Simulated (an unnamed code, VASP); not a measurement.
**Re in VASP and in the unnamed code**

```
Re
1.0
     2.77489    0.00000    0.00000
    -1.38744    2.40312    0.00000
     0.00000    0.00000    4.48413
Re
2
Direct
  0.33333 0.66667 0.25000
  0.66667 0.33333 0.75000
```

Alike in both runs: functional PBE; k mesh 18 × 18 × 10; occupations gaussian, width 0.1 eV; no spin polarisation.

The unnamed code relaxed the structure, and its values are those at the end. VASP's run is a single point on that final structure, the one shown.

|  | VASP | unnamed code |
| --- | --- | --- |
| version | VASP 6.6.1 | unnamed code |
| potentials or method | VASP PAW PBE potentials, release 64 (Re) | scalar-relativistic, plane waves, PAW |
| plane-wave cutoff (eV) | 520 | 420 |
| valence electrons in the cell | 14 | 30 |

```csv
,VASP,unnamed code,unnamed code less VASP
gap on the k mesh at the Fermi level (eV),none,none,-
pressure (GPa),-0.5,0.0,+0.54
```

A gap of «none» marks a metal or a gap that the smearing closes. With one functional, cell and mesh, what is left measures potentials, basis and numerics. VASP's potentials hold 14 valence electrons a cell and the unnamed code's 30, so a difference there can come from the potentials and not from the codes.

Neither program's run includes spin-orbit coupling.

How long it took:

|  | VASP | unnamed code |
| --- | --- | --- |
| wall time | not given | 54 s |
| run on | 1 core | 1 thread |
| processor | Intel Xeon 6975P-C (Granite Rapids) | Arm Neoverse N1 |
| launch command | `mpirun -np 1 vasp_std > vasp.out` | `dft run input.yaml --threads 1 --pin off --max-ram 2560MiB --backend cpu --events-out ev --progress --plain --runs-dir out` |

Each time is that of a single run on a host shared with other jobs, which can slow it. The unnamed code's time covers its whole relaxation, of 5 steps. The unnamed code was a development build. These times show the scale of the cost.
